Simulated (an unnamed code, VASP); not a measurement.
## Two plane-wave programs on MoS2

```xyz
6
Lattice="3.1222 0.0000 0.0000 -1.5611 2.7039 0.0000 0.0000 0.0000 12.0772" Properties=species:S:1:pos:R:3 pbc="T T T"
Mo    0.0000    1.8026    3.0193
Mo    1.5611    0.9013    9.0579
S     0.0000    1.8026    7.5038
S     1.5611    0.9013    1.4651
S     0.0000    1.8026   10.6121
S     1.5611    0.9013    4.5735
```

Alike in both runs: functional LDA; k mesh 12 × 12 × 3; no spin polarisation.

The unnamed code relaxed the structure, and its values are those at the end. VASP's run is a single point on that final structure, the one shown.

|  | VASP | unnamed code |
| --- | --- | --- |
| version | VASP 6.6.1 | unnamed code |
| potentials or method | VASP PAW LDA potentials, release 64 (Mo_sv, S) | scalar-relativistic, plane waves, PAW |
| plane-wave cutoff (eV) | 520 | 420 |
| occupations | gaussian, width 0.01 eV | fixed |
| valence electrons in the cell | 52 | 52 |

|  | VASP | unnamed code | unnamed code less VASP |
| --- | --- | --- | --- |
| gap on the k mesh at the Fermi level (eV) | 0.74 | 0.73 | -0.011 |
| least direct gap on the mesh (eV) | 1.77 | 1.76 | -0.007 |
| pressure (GPa) | 0.1 | 0.0 | -0.10 |
| rms of the force components (eV/Å) | 0.008 | 0.000 | -0.0076 |

LDA's correlation is that of Perdew and Zunger in VASP and of Perdew and Wang (1992) in the unnamed code.

Cost of the runs:

|  | unnamed code | VASP |
| --- | --- | --- |
| wall time | 14 s | not given |
| run on | 8 threads | 1 core |
| processor | Arm Neoverse N1 | Intel Xeon Platinum 8488C (Sapphire Rapids) |
| launch command | `dft run input.yaml --threads 8 --pin off --max-ram 10240MiB --backend cpu --events-out ev --progress --plain --runs-dir out` | `mpirun -np 1 vasp_std > vasp.out` |

Each time is that of a single run on a host shared with other jobs, which can slow it. The unnamed code's time covers its whole relaxation, of 7 steps. The unnamed code was a development build. These times show the scale of the cost.
